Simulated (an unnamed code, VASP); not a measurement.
**SnO2 in VASP and in the unnamed code**

The input INCAR:

```
SYSTEM = SnO2
PREC = Accurate ; ENCUT = 520
EDIFF = 1E-6 ; ISMEAR = 0
SIGMA = 0.05 ; LREAL = .FALSE.
LASPH = .TRUE. ; NELM = 60
ALGO = Normal ; ISIF = 2
LWAVE = .FALSE. ; LCHARG = .FALSE.
GGA = PS ; NBANDS = 20
```

File KPOINTS:

```
regular mesh
0
G
  12 12 12
  0 0 0
```

File POSCAR:

```
SnO2
1.0
    1.6170930752      0.9336291223      5.0886281390
   -1.6170930752      0.9336291223      5.0886281390
    0.0000000000     -1.8672582446      5.0886281390
Sn O
1 2
Direct
    0.5000000000      0.5000000000      0.5000000000
    0.2371700000      0.2371700000      0.2371700000
    0.7628300000      0.7628300000      0.7628300000
```

Input for the unnamed code:

```yaml
crystal:
  lattice:
    - [1.6170930752, 0.9336291223, 5.088628139]
    - [-1.6170930752, 0.9336291223, 5.088628139]
    - [0.0, -1.8672582446, 5.088628139]
  atoms:
    - { symbol: Sn, position: [0.5, 0.5, 0.5] }
    - { symbol: O, position: [0.23717, 0.23717, 0.23717] }
    - { symbol: O, position: [0.76283, 0.76283, 0.76283] }
basis:
  ecutwfc: 420
kpoints:
  mp_grid: { grid: [12, 12, 12] }
hamiltonian:
  xc: pbesol
scf:
  occupations: { method: gaussian, width: 0.05 }
output:
  forces: true
  stress: true
  eigenvalues: true
```

Change from the starting cell: strain +0.0600 x Voigt [0, 0, 1, 0, 0, 0], atoms carried along.

Alike in both runs: task single point; functional PBEsol; k mesh 12 × 12 × 12; occupations gaussian, width 0.05 eV; no spin polarisation.

|  | VASP | unnamed code |
| --- | --- | --- |
| version | VASP 6.6.1 | unnamed code |
| potentials or method | VASP PAW PBE potentials, release 64 (Sn_d, O) | scalar-relativistic, plane waves, PAW |
| plane-wave cutoff (eV) | 520 | 420 |
| valence electrons in the cell | 26 | 26 |

|  | VASP | unnamed code | unnamed code less VASP |
| --- | --- | --- | --- |
| gap on the k mesh at the Fermi level (eV) | 1.89 | 1.91 | +0.023 |
| least direct gap on the mesh (eV) | 2.01 | 2.03 | +0.019 |
| pressure (GPa) | -8.6 | -9.1 | -0.45 |
| traceless stress, the component that is largest in VASP (GPa) | -0.28 | -0.01 | +0.268 |
| rms of the force components (eV/Å) | 0.511 | 0.534 | +0.0230 |

VASP's potentials were made for PBE, not for PBEsol. Atom by atom the forces differ by 0.023 eV/Å (rms over components). With one functional, cell and mesh, what is left measures potentials, basis and numerics.

How long it took:

|  | VASP | unnamed code |
| --- | --- | --- |
| wall time | not given | 13 s |
| run on | 1 core | 1 thread |
| processor | Intel Xeon Platinum 8559C (Emerald Rapids) | not recorded |
| launch command | `mpirun -np 1 vasp_std > vasp.out` | `dft run input.yaml --threads 1 --pin off --max-ram 1228MiB --backend cpu --events-out ev --progress --plain --runs-dir out` |

Each run was timed once on a shared host, so it is rough. A run may also have computed things that aren't shown. The unnamed code was a development build.
